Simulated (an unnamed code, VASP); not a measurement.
## Two plane-wave programs on SnTe

```
Sn Te
1.0
     0.00000    3.28632    3.28632
     3.28632    0.00000    3.28632
     3.28632    3.28632    0.00000
Sn Te
1 1
Direct
  0.01148 0.98852 0.98852
  0.48932 0.51068 0.51068
```

Change from the starting cell: mode 1 frozen in at -0.074 Å, equal normal strain along x, y and z +0.0250.

Alike in both runs: task single point; functional PBE; k mesh 10 × 10 × 10; occupations gaussian, width 0.03 eV; no spin polarisation.

```csv
,VASP,unnamed code
version,VASP 6.6.1,unnamed code
potentials or method,"VASP PAW PBE potentials, release 64 (Sn_d, Te)","scalar-relativistic, plane waves, PAW"
plane-wave cutoff (eV),520,420
valence electrons in the cell,20,30
```

|  | VASP | unnamed code | unnamed code less VASP |
| --- | --- | --- | --- |
| gap on the k mesh at the Fermi level (eV) | 0.43 | 0.43 | -0.003 |
| least direct gap on the mesh (eV) | 0.43 | 0.43 | -0.003 |
| pressure (GPa) | -2.4 | -2.4 | +0.05 |
| traceless stress, the component that is largest in VASP (GPa) | 0.25 | 0.25 | -0.005 |
| rms of the force components (eV/Å) | 0.042 | 0.044 | +0.0020 |

Atom by atom the forces differ by 0.002 eV/Å (rms over components). With one functional, cell and mesh, what is left measures potentials, basis and numerics. VASP's potentials hold 20 valence electrons a cell and the unnamed code's 30, so a difference there can come from the potentials and not from the codes.

Spin-orbit coupling is off throughout.

Time and hardware:

- unnamed code: 16 s of wall time on 1 thread of an Arm Neoverse V1, started by `dft run input.yaml --threads 1 --pin off --max-ram 2048MiB --backend cpu --events-out ev --progress --plain --runs-dir out`.

Each time is that of a single run on a host shared with other jobs, which can slow it. A run may also have computed things that aren't shown. The unnamed code was a development build.
